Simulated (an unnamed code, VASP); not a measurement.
One calculation of RbCl, two programs

```xyz
2
Lattice="0.0000 3.3382 3.3382 3.3382 0.0000 3.3382 3.3382 3.3382 0.0000" Properties=species:S:1:pos:R:3 pbc="T T T"
Rb    0.0000    0.0000    0.0000
Cl    3.3382    3.3382    3.3382
```

Change from the starting cell: volume scaled by 1.06.

Alike in both runs: task single point; functional LDA; k mesh 7 × 7 × 7; occupations fermi-dirac, width 0.05 eV; no spin polarisation.

```csv
,VASP,unnamed code
version,VASP 6.6.1,unnamed code
potentials or method,"VASP PAW LDA potentials, release 64 (Rb_sv, Cl), cutoff 500 eV","all-electron LAPW, scalar-relativistic"
```

```csv
,VASP,unnamed code,unnamed code less VASP
gap on the k mesh at the Fermi level (eV),4.43,4.43,-0.006
least direct gap on the mesh (eV),4.43,4.43,-0.006
pressure (GPa),-2.1,-2.1,0.00
```

LDA's correlation is that of Perdew and Zunger in VASP and of Perdew and Wang (1992) in the unnamed code. The unnamed code ran all-electron here, and VASP with PAW potentials.

Cost of the runs:

|  | VASP | unnamed code |
| --- | --- | --- |
| wall time | not given | 3.7 s |
| run on | 1 core | 1 thread |
| processor | AMD EPYC 7R43 (Zen 3) | Arm Neoverse V1 |
| launch command | `mpirun -np 1 vasp_std > vasp.out` | `dft run input.yaml --threads 1 --pin off --max-ram 3072MiB --backend cpu --events-out ev --progress --plain --runs-dir out` |

Each run was timed once on a host shared with other jobs, which can slow it. A run may also have computed things that aren't shown. The unnamed code was a development build.
